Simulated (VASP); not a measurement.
# TaAs (P4/nmm) in VASP: a series of runs

Runs on TaAs. Level: PBE. Tasks: single point.

All numbers are computed with VASP 6.6.1; they aren't measurements. Logs are shortened: lines on timing, memory, paths and dates and some standing lists are left out, and cuts for length are marked.

### Step 1. The cell of the first run

The structure is tetragonal, space group P4/nmm (No. 129). The conventional cell has a = 4.143 Å, b = 4.143 Å, c = 6.056 Å, α = 90.00°, β = 90.00°, γ = 90.00°. Within 3.5 Å of Ta (site symmetry -4m2) lie 4 As at 2.62 Å and 4 Ta at 2.93 Å. Within 3.5 Å of As (site symmetry 4mm) lie 4 Ta at 2.62 Å.

### Step 2. Single point, PBE (atoms taken out)

Contents of INCAR:

```
SYSTEM = TaAs
ALGO = Normal
EDIFF = 1E-7
ENCUT = 520
GGA = PE
ISIF = 2
ISMEAR = 0
LASPH = .True.
LCHARG = .False.
LREAL = .False.
LWAVE = .False.
NBANDS = 24
NELM = 100
PREC = Accurate
SIGMA = 0.1
```

Contents of KPOINTS:

```
k-points
0
Gamma
  4 4 4
  0 0 0
```

Contents of POSCAR:

```
TaAs
1.0
    4.1431333058      0.0000000000      0.0000000000
    0.0000000000      4.1431333058      0.0000000000
    0.0000000000      0.0000000000      6.0562946021
Ta As
2 2
Direct
    0.0000000000      0.0000000000      0.0000000000
    0.5000000000      0.5000000000      0.0000000000
    0.5000000000      0.0000000000      0.7362745202
    0.0000000000      0.5000000000      0.2637254798
```

Potentials or basis: VASP PAW PBE potentials, release 64 (Ta_pv, As).

Command:

```
cat potpaw_PBE.64/Ta_pv/POTCAR potpaw_PBE.64/As/POTCAR > POTCAR
mpirun -np 1 vasp_std > vasp.out
```

OUTCAR:

```text
SYSTEM = TaAs
   EDIFF = 1E-7
   ENCUT = 520
   GGA = PE
   ISIF = 2
   ISMEAR = 0
   LASPH = .True.
   LREAL = .False.
   NELM = 100
   PREC = Accurate

 ion  position               nearest neighbor table
   1  0.000  0.000  0.000-   3 2.62   4 2.62   4 2.62   3 2.62   2 2.93   2 2.93   2 2.93   2 2.93

   2  0.500  0.500  0.000-   3 2.62   4 2.62   3 2.62   4 2.62   1 2.93   1 2.93   1 2.93   1 2.93

   3  0.500  0.000  0.736-   1 2.62   2 2.62   2 2.62   1 2.62
   4  0.000  0.500  0.264-   1 2.62   2 2.62   1 2.62   2 2.62

  LATTYP: Found a simple tetragonal cell.
 ALAT       =     4.1431333058
 C/A-ratio  =     1.4617667729

  Lattice vectors:

 A1 = (   4.1431333058,   0.0000000000,   0.0000000000)
 A2 = (   0.0000000000,   4.1431333058,   0.0000000000)
 A3 = (   0.0000000000,   0.0000000000,   6.0562946021)

Analysis of symmetry for initial positions (statically):
=====================================================================
 Subroutine PRICEL returns:
 Original cell was already a primitive cell.

 Routine SETGRP: Setting up the symmetry group for a
 simple tetragonal supercell.

 Subroutine GETGRP returns: Found 16 space group operations
 (whereof  8 operations were pure point group operations)
 out of a pool of 16 trial point group operations.

The static configuration has the point symmetry D_2d.
 The point group associated with its full space group is D_4h.

Analysis of symmetry for dynamics (positions and initial velocities):
=====================================================================
 Subroutine PRICEL returns:
 Original cell was already a primitive cell.

 Routine SETGRP: Setting up the symmetry group for a
 simple tetragonal supercell.

 Subroutine GETGRP returns: Found 16 space group operations
 (whereof  8 operations were pure point group operations)
 out of a pool of 16 trial point group operations.

The dynamic configuration has the point symmetry D_2d.
 The point group associated with its full space group is D_4h.

 Subroutine INISYM returns: Found 16 space group operations
 (whereof  8 operations are pure point group operations),
 and found     1 'primitive' translations

----------------------------------------------------------------------------------------

[... 86 lines left out ...]
   LASPH  =      T    aspherical Exc in radial PAW
   ENCUT  =  520.0 eV  38.22 Ry    6.18 a.u.   7.70  7.70 11.26*2*pi/ulx,y,z
   NELM   =    100;   NELMIN=  2; NELMDL= -5     # of ELM steps
   EDIFF  = 0.1E-06   stopping-criterion for ELM
   LREAL  =      F    real-space projection
   EDIFFG = 0.1E-05   stopping-criterion for IOM
   NSW    =      0    number of steps for IOM
   IBRION =     -1    ionic relax: 0-MD 1-quasi-New 2-CG
   NFREE  =      0    steps in history (QN), initial steepest desc. (CG)
   ISIF   =      2    stress and relaxation
   ISYM   =      2    0-nonsym 1-usesym 2-fastsym
   POTIM  = 0.5000    time-step for ionic-motion
   TEBEG  =    0.0;   TEEND  =   0.0 temperature during run
   PSTRESS=    0.0 pullay stress
   NELECT =      32.0000    total number of electrons
   NUPDOWN=      -1.0000    fix difference up-down
   EMIN   =  10.00;   EMAX   =-10.00  energy-range for DOS
   EFERMI =   0.00;   METHOD = LEGACY
   ISMEAR =     0;   SIGMA  =   0.10  broadening in eV -4-tet -1-fermi 0-gaus
   EFERMI_NEDOS =   21; number of points for ismear=-14 and -15
   IALGO  =     38    algorithm
   IMIX   =      4    mixing-type and parameters
     AMIX     =   0.40;   BMIX     =  1.00
     AMIX_MAG =   1.60;   BMIX_MAG =  1.00
  volume/ion in A,a.u.               =      25.99       175.39
  Fermi-wavevector in a.u.,A,eV,Ry     =   1.105359  2.088825 16.623840  1.221818
  Thomas-Fermi vector in A             =   2.241845
   LORBIT       =      0    0 simple, 1 ext, 2 COOP (PROOUT), +10 PAW based schemes
   GGA     = PE    functional components
   LHFCALC =     F    Hartree Fock is set to
   AEXX    =    0.0000 exact exchange contribution
   IVDW    =     0    specifies the selected vdW correction
   LEPSILON=     F    determine dielectric tensor
   LRPA    =     F    only Hartree local field effects (RPA)
 non-spin polarized calculation
 Gauss-broadening in eV      SIGMA  =   0.10
  energy-cutoff  :      520.00
  volume of cell :      103.96
 maximum number of plane-waves:      2828
 NGX is ok and might be reduce to    32

 number of electron      31.9999999 magnetization

 Free energy of the ion-electron system (eV)
  ---------------------------------------------------
  ext. energy  EPLUGINS =         0.00000000
  ---------------------------------------------------
  free energy    TOTEN  =       -32.42004721 eV

  energy without entropy =      -32.39283160  energy(sigma->0) =      -32.40643940

 E-fermi :   2.9525     XC(G=0):  -9.5302

 val. band max:        2.9372109076   @ k =   0.5000   0.2500   0.5000
 cond. band min:       2.9880301353   @ k =   0.5000   0.0000   0.5000
 fundamental gap:      0.0508192277
 Fermi energy:         2.9524575770

 k-point     1 :       0.0000    0.0000    0.0000
  band No.  band energies     occupation
      1     -31.8959      2.00000
      2     -31.8959      2.00000
      3     -31.8885      2.00000
      4     -31.7325      2.00000
      5     -31.3292      2.00000
      6     -31.3292      2.00000
[... 475 lines left out ...]
     23       8.6286      0.00000
     24       8.6286      0.00000

------------------------ aborting loop because EDIFF is reached ----------------------------------------

  FORCE on cell =-STRESS in cart. coord.  units (eV):
  Direction    XX          YY          ZZ          XY          YZ          ZX
  --------------------------------------------------------------------------------------
  -------------------------------------------------------------------------------------
  Total        0.1830626      0.1830626     -0.0160292      0.0000000      0.0000000      0.0000000
  in kB        2.8212753      2.8212753     -0.2470351      0.0000000      0.0000000      0.0000000
  external PRESSURE =       1.7985052 kB  Pullay stress =       0.0000000 kB

 VOLUME and BASIS-vectors are now :
 -----------------------------------------------------------------------------
  energy-cutoff  :      520.00
  volume of cell :      103.96
      direct lattice vectors                 reciprocal lattice vectors
     4.143133306  0.000000000  0.000000000     0.241363221  0.000000000  0.000000000
     0.000000000  4.143133306  0.000000000     0.000000000  0.241363221  0.000000000
     0.000000000  0.000000000  6.056294602     0.000000000  0.000000000  0.165117463

 POSITION                                       TOTAL-FORCE (eV/Angst)
 -----------------------------------------------------------------------------------
      0.00000      0.00000      0.00000         0.000000     -0.000000      0.000000
      2.07157      2.07157      0.00000         0.000000      0.000000      0.000000
      2.07157      0.00000      4.45910        -0.000000      0.000000     -0.040306
      0.00000      2.07157      1.59720         0.000000      0.000000      0.040306
 -----------------------------------------------------------------------------------
    total drift:                                0.000000     -0.000000     -0.000000

  FREE ENERGIE OF THE ION-ELECTRON SYSTEM (eV)
  ---------------------------------------------------
  free  energy   TOTEN  =       -32.4200472092 eV

  energy  without entropy=      -32.3928315995  energy(sigma->0) =      -32.40643940
```

It took 50 s on 1 thread of AMD EPYC 7R13 (Zen 3), shared host; peak memory 0.19 GiB.

Results:

* Free energy: -32.4200 eV
* Pressure: 0.2 GPa
* Largest force: 0.040 eV/Å
* Band gap on the k mesh: zero (bands 16 and 17 overlap by 1.63 eV)

Forces in eV/Å, atoms in the order of the input:
```
Ta   0.000  0.000  0.000
Ta   0.000  0.000  0.000
As   0.000  0.000 -0.040
As   0.000  0.000  0.040
```

Levels at points of the mesh, in eV from the Fermi level:
```
           k point  band 12  band 13  band 14  band 15  band 16  band 17  band 18  band 19
(0.00, 0.00, 0.00)    -3.22    -2.44    -1.49    -1.49     0.69     0.95     1.66     1.98
(0.50, 0.00, 0.00)    -2.90    -2.42    -2.42     0.06     0.06     0.27     0.27     1.03
(0.50, 0.50, 0.00)    -1.85    -1.75    -1.75    -1.18    -1.18    -0.64    -0.64     1.86
(0.00, 0.00, 0.50)    -3.37    -2.44    -1.21    -1.21     0.64     0.90     1.57     3.11
(0.50, 0.00, 0.50)    -2.44    -2.37    -2.37     0.04     0.04     0.30     0.30     0.86
(0.50, 0.50, 0.50)    -2.39    -1.52    -1.52    -0.96    -0.96    -0.84    -0.84     1.49
```

Caveat: the k points lie up to 0.38 Å⁻¹ apart, too coarse for converged energies and pressures of a metal; the cell differs from its parent crystal (atoms taken out); spin-orbit coupling is left out, which moves the levels of the heavy elements; this functional lacks dispersion, which binds layers or chains, so the pressure and a relaxed spacing across them are unreliable.

### Step 3. Single point, PBE (atoms taken out)

Contents of INCAR:

```
SYSTEM = TaAs
PREC = Accurate
ENCUT = 520
EDIFF = 1E-7
ISMEAR = 0
SIGMA = 0.1
LREAL = .FALSE.
LASPH = .TRUE.
NELM = 60
ALGO = Normal
ISIF = 2
LWAVE = .FALSE.
LCHARG = .FALSE.
GGA = PE
NBANDS = 24
```

Contents of KPOINTS:

```
Automatic mesh
0
G
  4 4 4
  0 0 0
```

Contents of POSCAR:

```
TaAs
1.0
    4.4139805200      0.0000000000      0.0000000000
    0.0000000000      4.4139805200      0.0000000000
    0.0000000000      0.0000000000      6.2423111100
Ta As
2 2
Direct
    0.0000000000      0.0000000000      0.0000000000
    0.5000000000      0.5000000000      0.0000000000
    0.5000000000      0.0000000000      0.7500000000
    0.0000000000      0.5000000000      0.2500000000
```

Potentials or basis: VASP PAW PBE potentials, release 64 (Ta_pv, As).

Command:

```
cat potpaw_PBE.64/Ta_pv/POTCAR potpaw_PBE.64/As/POTCAR > POTCAR
mpirun -np 1 vasp_std > vasp.out
```

It took 69 s on 1 thread of AMD EPYC 7R13 (Zen 3), shared host; peak memory 0.22 GiB.

Results (log left out):

* Free energy: -31.9254 eV
* Pressure: -9.2 GPa
* Largest force: 1.253 eV/Å
* Band gap on the k mesh: zero (bands 16 and 17 overlap by 1.34 eV)

Forces on the atoms (eV/Å):
```
Ta   0.000  0.000  0.000
Ta   0.000  0.000  0.000
As   0.000  0.000  1.253
As   0.000  0.000 -1.253
```

Stress tensor (GPa, compression positive):
```
-11.05   0.00   0.00
  0.00 -11.05   0.00
  0.00   0.00  -5.63
```

Levels at points of the mesh, in eV from the Fermi level:
| k point | band 12 | band 13 | band 14 | band 15 | band 16 | band 17 | band 18 | band 19 | band 20 | band 21 |
| --- | --- | --- | --- | --- | --- | --- | --- | --- | --- | --- |
| (0.00, 0.00, 0.00) | -3.06 | -2.02 | -1.84 | -1.84 | 0.36 | 0.73 | 1.70 | 1.76 | 2.26 | 2.26 |
| (0.50, 0.00, 0.00) | -2.65 | -2.53 | -2.53 | -0.07 | -0.07 | 0.17 | 0.17 | 0.75 | 0.75 | 2.94 |
| (0.50, 0.50, 0.00) | -1.93 | -1.51 | -1.51 | -0.90 | -0.90 | -0.86 | -0.86 | 1.60 | 1.60 | 1.94 |
| (0.00, 0.00, 0.50) | -3.17 | -2.02 | -1.66 | -1.66 | 0.39 | 0.52 | 1.89 | 2.37 | 2.37 | 3.07 |
| (0.50, 0.00, 0.50) | -2.55 | -2.24 | -2.24 | -0.09 | -0.09 | 0.32 | 0.32 | 0.59 | 0.59 | 2.72 |
| (0.50, 0.50, 0.50) | -2.35 | -1.54 | -1.54 | -0.81 | -0.81 | -0.64 | -0.64 | 1.25 | 1.25 | 1.94 |

Caveat: the cell differs from its parent crystal (atoms taken out); the stress differs along the axes, from -11 to -6 GPa; spin-orbit coupling is left out, which moves the levels of the heavy elements; this functional lacks dispersion, which binds layers or chains, so the pressure and a relaxed spacing across them are unreliable; forces of over 1 eV/Å act on the atoms, so gaps and moduli don't describe the material at rest.

The gap in the log of VASP goes by the Fermi energy; the results here count the filled bands.